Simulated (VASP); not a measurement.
Set up this calculation in VASP 6.6.1, as the native input.

| Property | Result |
| --- | --- |
| Task | single point |
| Functional | LDA |
| Potentials or basis | VASP PAW LDA potentials, release 64 (Mo_sv) |
| Cutoff | 500 eV |
| k mesh | 12 × 12 × 12 |
| Occupations | fermi-dirac, width 0.1 eV |
| Spin | no spin polarisation |
| Dipole correction | no |
| Further INCAR settings | ALGO = Normal; EDIFF = 1e-06; NBANDS = 13 |

The structure of Mo lies in POSCAR:

```
Mo
1.0
   -1.5734150000      1.5734150000      1.5734150000
    1.5734150000     -1.5734150000      1.5734150000
    1.5734150000      1.5734150000     -1.5734150000
Mo
1
Direct
    0.0000000000      0.0000000000      0.0000000000
```

One way to write it, as run:

INCAR

```
SYSTEM = Mo
PREC     = Accurate       ! precision mode
ENCUT    = 500            ! plane-wave cutoff, eV
EDIFF    = 1E-6           ! SCF threshold, eV
ISMEAR   = -1             ! smearing method
SIGMA    = 0.1            ! smearing width, eV
LREAL    = .False.        ! projectors in reciprocal space
LASPH    = .True.         ! aspherical terms in the spheres
NELM     = 120            ! most SCF steps
ALGO     = Normal         ! electronic algorithm
ISIF     = 2              ! what is computed and relaxed
LWAVE    = .False.        ! write WAVECAR
LCHARG   = .False.        ! write CHGCAR
NBANDS   = 13             ! bands
GGA_COMPAT= .False.
```

KPOINTS

```
Automatic mesh
0
Gamma
  12 12 12
  0 0 0
```

Potentials or basis: VASP PAW LDA potentials, release 64 (Mo_sv).

Command:

```bash
$ cat potpaw_LDA.64/Mo_sv/POTCAR > POTCAR
$ mpirun -np 1 vasp_std > vasp.out
```

Results of the run:

| Property | Result |
| --- | --- |
| Pressure | -8.2 GPa |
| Band gap on the k mesh | zero (bands 7 and 8 overlap by 5.41 eV) |

Caveat: the cell stands under tension.

Wall time 8.7 s on 1 thread of Intel Xeon 8481C, on a shared host, peak memory 0.13 GiB.
